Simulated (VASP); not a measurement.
# Al32H (a cell with a defect) in VASP: single point with PBE

Aim: the single point of Al32H (a cell with a defect) with PBE.

Program: VASP 6.6.1. These are calculated values, not measurements. Logs are shortened: lines on timing, memory, paths and dates and some standing lists are left out, and cuts for length are marked.

**1. The cell of the first run**

The cell holds a defect, 33 atoms: a = 8.100 Å, b = 8.100 Å, c = 8.100 Å, α = 90.00°, β = 90.00°, γ = 90.00°.

**2. Single point, PBE**

File INCAR:

```
ALGO = Normal
EDIFF = 1E-6
ENCUT = 520
GGA = PE
ISIF = 2
ISMEAR = 0
LASPH = True
LCHARG = True
LELF = True
LREAL = Auto
LVHAR = True
LWAVE = False
NBANDS = 70
NELM = 100
PREC = Accurate
SIGMA = 0.05
```

File KPOINTS:

```
k-points
0
Gamma
  2 2 2
```

File POSCAR:

```
Al32H
1.0
    8.1000000000      0.0000000000      0.0000000000
    0.0000000000      8.1000000000      0.0000000000
    0.0000000000      0.0000000000      8.1000000000
Al H
32 1
Direct
    0.4974634568     -0.0008587654      0.0004391358
    0.7479817284      0.2490879012      0.0027755556
    0.7517239506     -0.0013309877      0.2483290123
   -0.0027155556     -0.0007576543      0.0027666667
    0.2510630864      0.2482100000      0.0010723457
    0.4977646914      0.4989945679     -0.0008343210
    0.7483348148      0.7519698765      0.0028511111
    0.2504281481     -0.0008545679      0.2474341975
    0.4985783951      0.2497386420      0.2485571605
    0.7426723457      0.4987498765      0.2573332099
    0.4983414815     -0.0013311111      0.5016697531
    0.7514886420      0.2497323457      0.5014464198
    0.7526025926     -0.0008596296      0.7495638272
   -0.0255759259      0.4998155556      0.0257382716
    0.2511855556      0.7520685185      0.0012065432
   -0.0026985185      0.2490469136      0.2520658025
    0.2491980247      0.4990006173      0.2477820988
    0.4986288889      0.7517324691      0.2486018519
   -0.0003593827     -0.0008577778      0.5025722222
    0.2527708642      0.2490528395      0.4979420988
    0.5073909877      0.4987492593      0.4926767901
    0.7514364198      0.7517361728      0.5014016049
    0.2527756790     -0.0007572840      0.7472316049
    0.5020823457      0.2490869136      0.7472253086
    0.7522958025      0.4989929630      0.7508364198
   -0.0027885185      0.7519940741      0.2517327160
    0.0008638272      0.4990011111      0.5022213580
    0.2528567901      0.7519934568      0.4982740741
   -0.0009979012      0.2482122222      0.7489318519
    0.2756462963      0.4998188889      0.7242785185
    0.5017328395      0.7519701235      0.7471520988
   -0.0011187654      0.7520682716      0.7487971605
    0.1249834568      0.5006756790      0.8749600000
```

Potentials or basis: VASP PAW PBE potentials, release 64 (Al, H).

Command:

```console
$ cat potpaw_PBE.64/Al/POTCAR potpaw_PBE.64/H/POTCAR > POTCAR
$ mpirun -np 1 vasp_std > vasp.out
```

OUTCAR:

```text
EDIFF = 1E-6
   ENCUT = 520
   GGA = PE
   ISIF = 2
   ISMEAR = 0
   LASPH = True
   LREAL = Auto
   NELM = 100
   PREC = Accurate

 ion  position               nearest neighbor table
   1  0.497  0.999  0.000-  15 2.83   8 2.83   5 2.84  18 2.84  23 2.85   7 2.85   9 2.86   2 2.87
                            31 2.87   3 2.88  24 2.88  13 2.90
   2  0.748  0.249  0.003-  14 2.74   9 2.84   3 2.84  16 2.86   4 2.86   6 2.86   1 2.87  24 2.87
                            25 2.87  13 2.88  10 2.89  29 2.89
   3  0.752  0.999  0.248-   4 2.81  26 2.82   7 2.82  16 2.84   2 2.84  22 2.86  18 2.86   1 2.88
                            19 2.88  12 2.89   9 2.89  11 2.90
   4  0.997  0.999  0.003-   3 2.81  26 2.84   7 2.84   8 2.85  13 2.85  16 2.86   2 2.86  15 2.87
                            32 2.87   5 2.88  29 2.88  23 2.93
   5  0.251  0.248  0.001-   9 2.84   8 2.84   1 2.84   6 2.85  17 2.85   4 2.88  23 2.88  29 2.89
                            16 2.89  24 2.89  14 3.04  30 3.04
   6  0.498  0.499  0.999-  17 2.85   5 2.85   9 2.86  15 2.86  30 2.86   2 2.86  24 2.87  18 2.88
                            25 2.88  10 2.88   7 2.88  31 2.89
   7  0.748  0.752  0.003-  14 2.75   3 2.82  18 2.84   4 2.84  26 2.85   1 2.85  13 2.87  31 2.88
                             6 2.88  32 2.89  25 2.89  10 2.91
   8  0.250  0.999  0.247-  15 2.83   1 2.83   5 2.84  18 2.84   4 2.85  28 2.85   9 2.86  20 2.87
                            26 2.87  11 2.88  16 2.88  19 2.90
   9  0.499  0.250  0.249-  10 2.83  21 2.83   5 2.84   2 2.84  20 2.84  17 2.86   6 2.86   1 2.86
[... 32 lines left out ...]
                             6 2.88  21 2.88  31 2.88   7 2.89
  26  0.997  0.752  0.252-  14 2.75   3 2.82  22 2.84   4 2.84   7 2.85  19 2.85   8 2.87  28 2.88
                            27 2.88  15 2.89  17 2.89  10 2.91
  27  0.001  0.499  0.502-  25 2.85  29 2.85  12 2.86  30 2.86  32 2.86  16 2.86  20 2.87  22 2.88
                            17 2.88  10 2.88  26 2.88  28 2.89
  28  0.253  0.752  0.498-  30 2.75  11 2.82  18 2.84  23 2.84  31 2.85   8 2.85  19 2.87  26 2.88
                            17 2.88  32 2.89  27 2.89  21 2.91
  29  0.999  0.248  0.749-  12 2.84  19 2.84  13 2.84  25 2.85  27 2.85  23 2.88   4 2.88   5 2.89
                            20 2.89   2 2.89  30 3.04  14 3.04
  30  0.276  0.500  0.724-  33 1.73  21 2.65  20 2.74  24 2.74  28 2.75  31 2.75  27 2.86   6 2.86
                            29 3.04   5 3.04  32 3.04  15 3.04
  31  0.502  0.752  0.747-  30 2.75  11 2.82  22 2.84  23 2.84  28 2.85  13 2.85   1 2.87   7 2.88
                            25 2.88  15 2.89   6 2.89  21 2.91
  32  0.999  0.752  0.749-  19 2.83  13 2.83  22 2.83  27 2.86  25 2.86  23 2.87   4 2.87  28 2.89
                             7 2.89  15 2.89  30 3.04  14 3.04
  33  0.125  0.501  0.875-  14 1.73  30 1.73

  LATTYP: Found a simple cubic cell.
 ALAT       =     8.1000000000

  Lattice vectors:

 A1 = (   8.1000000000,   0.0000000000,   0.0000000000)
 A2 = (   0.0000000000,   8.1000000000,   0.0000000000)
 A3 = (   0.0000000000,   0.0000000000,   8.1000000000)

Analysis of symmetry for initial positions (statically):
=====================================================================
 Subroutine PRICEL returns:
 Original cell was already a primitive cell.

 Routine SETGRP: Setting up the symmetry group for a
 simple cubic supercell.

 Subroutine GETGRP returns: Found  1 space group operations
 (whereof  1 operations were pure point group operations)
 out of a pool of 48 trial point group operations.

The static configuration has the point symmetry C_1 .

Analysis of symmetry for dynamics (positions and initial velocities):
=====================================================================
 Subroutine PRICEL returns:
 Original cell was already a primitive cell.

 Routine SETGRP: Setting up the symmetry group for a
 simple cubic supercell.

 Subroutine GETGRP returns: Found  1 space group operations
 (whereof  1 operations were pure point group operations)
 out of a pool of 48 trial point group operations.

The dynamic configuration has the point symmetry C_1 .

 Subroutine INISYM returns: Found  1 space group operations
 (whereof  1 operations are pure point group operations),
 and found     1 'primitive' translations

----------------------------------------------------------------------------------------

                                     Primitive cell

  volume of cell :     531.4410

  direct lattice vectors                    reciprocal lattice vectors
     8.100000000  0.000000000  0.000000000     0.123456790  0.000000000  0.000000000
     0.000000000  8.100000000  0.000000000     0.000000000  0.123456790  0.000000000
[... 87 lines left out ...]
     0.061728395  0.000000000  0.000000000     0.500000000  0.000000000  0.000000000
     0.000000000  0.061728395  0.000000000     0.000000000  0.500000000  0.000000000
     0.000000000  0.000000000  0.061728395     0.000000000  0.000000000  0.500000000

  Length of vectors
     0.061728395  0.061728395  0.061728395

  Shift w.r.t. Gamma in fractional coordinates (k-lattice)
     0.000000000  0.000000000  0.000000000

 Subroutine IBZKPT returns following result:
 ===========================================

 Found      8 irreducible k-points:

 Following reciprocal coordinates:
            Coordinates               Weight
  0.000000  0.000000  0.000000      1.000000
  0.500000  0.000000  0.000000      1.000000
  0.000000  0.500000  0.000000      1.000000
  0.000000  0.000000  0.500000      1.000000
  0.500000  0.500000  0.000000      1.000000
  0.000000  0.500000  0.500000      1.000000
  0.500000  0.000000  0.500000      1.000000
  0.500000  0.500000  0.500000      1.000000
   k-points           NKPTS =      8   k-points in BZ     NKDIM =      8   number of bands    NBANDS=     70
   number of dos      NEDOS =    301   number of ions     NIONS =     33
   total plane-waves  NPLWV = 216000
   dimension x,y,z NGX =    60 NGY =   60 NGZ =   60
   dimension x,y,z NGXF=   120 NGYF=  120 NGZF=  120
   ions per type =              32   1
   NGX,Y,Z   is equivalent  to a cutoff of  12.31, 12.31, 12.31 a.u.
   NGXF,Y,Z  is equivalent  to a cutoff of  24.63, 24.63, 24.63 a.u.
 SYSTEM =  unknown system
   PREC   = accura    normal or accurate (medium, high low for compatibility)
   ISTART =      0    job   : 0-new  1-cont  2-samecut
   ICHARG =      2    charge: 1-file 2-atom 10-const
   ISPIN  =      1    spin polarized calculation?
   LNONCOLLINEAR =      F non collinear calculations
   LSORBIT =      F    spin-orbit coupling
   LASPH  =      T    aspherical Exc in radial PAW
   ENCUT  =  520.0 eV  38.22 Ry    6.18 a.u.  15.06 15.06 15.06*2*pi/ulx,y,z
   NELM   =    100;   NELMIN=  2; NELMDL= -5     # of ELM steps
   EDIFF  = 0.1E-05   stopping-criterion for ELM
   LREAL  =      T    real-space projection
   EDIFFG = 0.1E-04   stopping-criterion for IOM
   NSW    =      0    number of steps for IOM
   IBRION =     -1    ionic relax: 0-MD 1-quasi-New 2-CG
   NFREE  =      0    steps in history (QN), initial steepest desc. (CG)
   ISIF   =      2    stress and relaxation
   ISYM   =      2    0-nonsym 1-usesym 2-fastsym
   POTIM  = 0.5000    time-step for ionic-motion
   TEBEG  =    0.0;   TEEND  =   0.0 temperature during run
   PSTRESS=    0.0 pullay stress
   NELECT =      97.0000    total number of electrons
   NUPDOWN=      -1.0000    fix difference up-down
   EMIN   =  10.00;   EMAX   =-10.00  energy-range for DOS
   EFERMI =   0.00;   METHOD = LEGACY
   ISMEAR =     0;   SIGMA  =   0.05  broadening in eV -4-tet -1-fermi 0-gaus
   EFERMI_NEDOS =   21; number of points for ismear=-14 and -15
   IALGO  =     38    algorithm
   IMIX   =      4    mixing-type and parameters
     AMIX     =   0.40;   BMIX     =  1.00
     AMIX_MAG =   1.60;   BMIX_MAG =  1.00
  volume/ion in A,a.u.               =      16.10       108.68
  Fermi-wavevector in a.u.,A,eV,Ry     =   0.928639  1.754874 11.733269  0.862371
  Thomas-Fermi vector in A             =   2.054837
   LORBIT       =      0    0 simple, 1 ext, 2 COOP (PROOUT), +10 PAW based schemes
   GGA     = PE    functional components
   LHFCALC =     F    Hartree Fock is set to
   AEXX    =    0.0000 exact exchange contribution
   IVDW    =     0    specifies the selected vdW correction
   LEPSILON=     F    determine dielectric tensor
   LRPA    =     F    only Hartree local field effects (RPA)
 non-spin polarized calculation
 Gauss-broadening in eV      SIGMA  =   0.05
  energy-cutoff  :      520.00
  volume of cell :      531.44
 maximum number of plane-waves:     14400
   NGX = 31   NGY = 31   NGZ = 31

 number of electron      96.9999998 magnetization

 Free energy of the ion-electron system (eV)
  ---------------------------------------------------
  ext. energy  EPLUGINS =         0.00000000
  ---------------------------------------------------
  free energy    TOTEN  =      -122.15924952 eV

  energy without entropy =     -122.12803212  energy(sigma->0) =     -122.14364082

 E-fermi :   7.5768     XC(G=0): -10.1920

 val. band max:        7.5591134075   @ k =   0.0000   0.0000   0.5000
 cond. band min:       7.6000441085   @ k =   0.0000   0.0000   0.5000
 fundamental gap:      0.0409307010
 Fermi energy:         7.5767872393

 k-point     1 :       0.0000    0.0000    0.0000
  band No.  band energies     occupation
      1      -3.2339      2.00000
      2      -1.3250      2.00000
      3      -1.0278      2.00000
      4      -0.9598      2.00000
      5      -0.9303      2.00000
      6      -0.9078      2.00000
[... 493 lines left out ...]
     59      11.2418      0.00000
     60      11.2716      0.00000
 [bands above 60 left out]

------------------------ aborting loop because EDIFF is reached ----------------------------------------

  FORCE on cell =-STRESS in cart. coord.  units (eV):
  Direction    XX          YY          ZZ          XY          YZ          ZX
  --------------------------------------------------------------------------------------
  -------------------------------------------------------------------------------------
  Total        4.3869889      2.6098048      4.3602683      0.0007280      0.0000063     -2.6711186
  in kB       13.2258035      7.8679856     13.1452467      0.0021947      0.0000189     -8.0528330
  external PRESSURE =      11.4130119 kB  Pullay stress =       0.0000000 kB

 VOLUME and BASIS-vectors are now :
 -----------------------------------------------------------------------------
  energy-cutoff  :      520.00
  volume of cell :      531.44
      direct lattice vectors                 reciprocal lattice vectors
     8.100000000  0.000000000  0.000000000     0.123456790  0.000000000  0.000000000
     0.000000000  8.100000000  0.000000000     0.000000000  0.123456790  0.000000000
     0.000000000  0.000000000  8.100000000     0.000000000  0.000000000  0.123456790

 POSITION                                       TOTAL-FORCE (eV/Angst)
 -----------------------------------------------------------------------------------
      4.02945      8.09304      0.00356        -0.000088     -0.000364      0.010517
      6.05865      2.01761      0.02248         0.005267      0.001793      0.017050
      6.08896      8.08922      2.01146        -0.011456      0.003036      0.010839
      8.07800      8.09386      0.02241         0.008107     -0.001006     -0.008169
      2.03361      2.01050      0.00869         0.001597      0.009166      0.001247
      4.03189      4.04186      8.09324        -0.018320      0.000582      0.000981
[... 25 lines left out ...]
      8.09094      6.09175      6.06526         0.000057     -0.008793     -0.000221
      1.01237      4.05547      7.08718        -0.000088     -0.000071     -0.000343
 -----------------------------------------------------------------------------------
    total drift:                               -0.000857      0.003385     -0.000783

  FREE ENERGIE OF THE ION-ELECTRON SYSTEM (eV)
  ---------------------------------------------------
  free  energy   TOTEN  =      -122.1592495157 eV

  energy  without entropy=     -122.1280321173  energy(sigma->0) =     -122.14364082
```

It took 8.3 min on 1 thread of Intel Xeon 8481C, shared host; peak memory 0.57 GiB.

What came out:

| Property | Result |
| --- | --- |
| Free energy | -122.1592 eV |
| Pressure | 1.1 GPa |
| Largest force | 0.019 eV/Å |
| Band gap on the k mesh | zero (an odd number of electrons rules out a gap without spin polarisation) |

Forces in eV/Å, atoms in the order of the input:
```
Al   0.000  0.000  0.011
Al   0.005  0.002  0.017
Al  -0.011  0.003  0.011
Al   0.008 -0.001 -0.008
Al   0.002  0.009  0.001
Al  -0.018  0.001  0.001
Al   0.005 -0.004  0.007
Al   0.011  0.000  0.000
Al   0.012  0.006  0.012
Al  -0.006  0.001  0.006
Al   0.011  0.002 -0.011
Al  -0.012  0.006 -0.012
Al   0.000  0.000 -0.011
Al  -0.003  0.000  0.001
Al   0.000 -0.009  0.000
Al  -0.018  0.002 -0.005
Al   0.001  0.000 -0.019
Al   0.011 -0.004  0.011
Al  -0.011  0.000  0.000
Al   0.017  0.002  0.005
Al   0.006  0.001 -0.006
Al  -0.011 -0.004 -0.010
Al  -0.008 -0.001  0.009
Al  -0.005  0.002 -0.017
Al   0.019  0.000 -0.001
Al  -0.007 -0.004 -0.006
Al  -0.002  0.000  0.019
Al   0.007 -0.004  0.006
Al  -0.001  0.009 -0.001
Al   0.003 -0.001 -0.001
Al  -0.005 -0.004 -0.006
Al   0.000 -0.009  0.000
H    0.000  0.000  0.000
```

Stress tensor (GPa, compression positive):
```
 1.32  0.00 -0.81
 0.00  0.79  0.00
-0.81  0.00  1.31
```

Levels at points of the mesh, in eV from the Fermi level:
```tsv
k point	band 44	band 45	band 46	band 47	band 48	band 49	band 50	band 51	band 52	band 53
(0.00, 0.00, 0.00)	-0.40	-0.32	0.38	0.43	0.45	0.49	0.56	0.63	1.01	1.28
(0.50, 0.00, 0.00)	-0.69	-0.18	-0.06	-0.06	-0.02	0.02	0.06	0.08	0.20	1.17
(0.00, 0.50, 0.00)	-0.69	-0.44	-0.10	-0.04	-0.02	0.07	0.07	0.10	0.12	1.35
(0.00, 0.00, 0.50)	-0.69	-0.18	-0.06	-0.06	-0.02	0.02	0.06	0.08	0.20	1.17
(0.50, 0.50, 0.00)	-0.94	-0.10	-0.08	-0.07	-0.04	0.74	1.06	1.08	1.15	1.18
(0.00, 0.50, 0.50)	-0.94	-0.10	-0.08	-0.07	-0.04	0.74	1.06	1.08	1.15	1.18
(0.50, 0.00, 0.50)	-0.98	-0.45	-0.08	-0.08	-0.04	0.88	1.10	1.14	1.15	1.19
(0.50, 0.50, 0.50)	-0.42	-0.41	-0.41	-0.40	-0.39	-0.38	-0.36	-0.35	-0.34	-0.32
```

Caveat: the k points lie up to 0.39 Å⁻¹ apart, too coarse for converged energies and pressures of a metal.

The gap in the log of VASP goes by the Fermi energy; the results here count the filled bands.